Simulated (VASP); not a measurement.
Here is a VASP 6.6.1 calculation.

INCAR

```
SYSTEM = Te2Mo
PREC = Accurate ; ENCUT = 520
EDIFF = 1E-6 ; ISMEAR = -1
SIGMA = 0.05 ; LREAL = .False.
LASPH = .True. ; NELM = 60
ALGO = Normal ; ISIF = 2
LWAVE = .False. ; LCHARG = .True.
GGA = B5 ; ALDAX = 1.0
AGGAX = 1.0 ; AGGAC = 1.0
ALDAC = 0.0 ; IVDW = 12
VDW_S6 = 1.0 ; VDW_S8 = 2.6996
VDW_A1 = 0.4298 ; VDW_A2 = 4.2359
LELF = .True. ; LVHAR = .True.
NBANDS = 35
```

File KPOINTS:

```
regular mesh
0
Gamma
  4 8 1
  0 0 0
```

The input POSCAR:

```
Te2Mo
1.0
    6.4037401044      0.0000000000      0.0000000000
    0.0000000000      3.5034527586      0.0000000000
   -0.0863090623      0.0000000000     36.4154728842
Te Mo
4 2
Direct
    0.4292511000      0.7500000000      0.5407035800
    0.5707489000      0.2500000000      0.4592964200
    0.9208478700      0.2500000000      0.5565273200
    0.0791521300      0.7500000000      0.4434726800
    0.1813475600      0.2500000000      0.4974653700
    0.8186524400      0.7500000000      0.5025346300
```

Potentials or basis: VASP PAW PBE potentials, release 64 (Te, Mo_sv).

Run with:

```console
$ cat potpaw_PBE.64/Te/POTCAR potpaw_PBE.64/Mo_sv/POTCAR > POTCAR
$ mpirun -np 1 vasp_std > vasp.out
```

Problem. Estimate the band gap on the k mesh.

Solution. Zero (bands 26 and 27 overlap by 0.15 eV).

Problem. What does it give for the largest force?

Solution. 0.195 eV/Å.

Problem. Predict the dispersion energy per atom.

Solution. -0.936 eV.

Forces in eV/Å, atoms in the order of the input:
```
Te  -0.011  0.000  0.120
Te   0.011  0.000 -0.120
Te  -0.018  0.000  0.194
Te   0.018  0.000 -0.194
Mo   0.104  0.000  0.026
Mo  -0.104  0.000 -0.026
```

Caveat: there is no dipole correction, which matters where the two faces differ; the PAW data sets were made with another functional, which shifts forces and pressure a little; spin-orbit coupling is left out, which moves the levels of the heavy elements.

Run time: the BLYP+D3(BJ) single point behind this (6 atoms in its input) needed 9.8 min (wall time) on one MPI rank of Intel Xeon 6975P-C (Granite Rapids). The host was shared, so the time is rough.
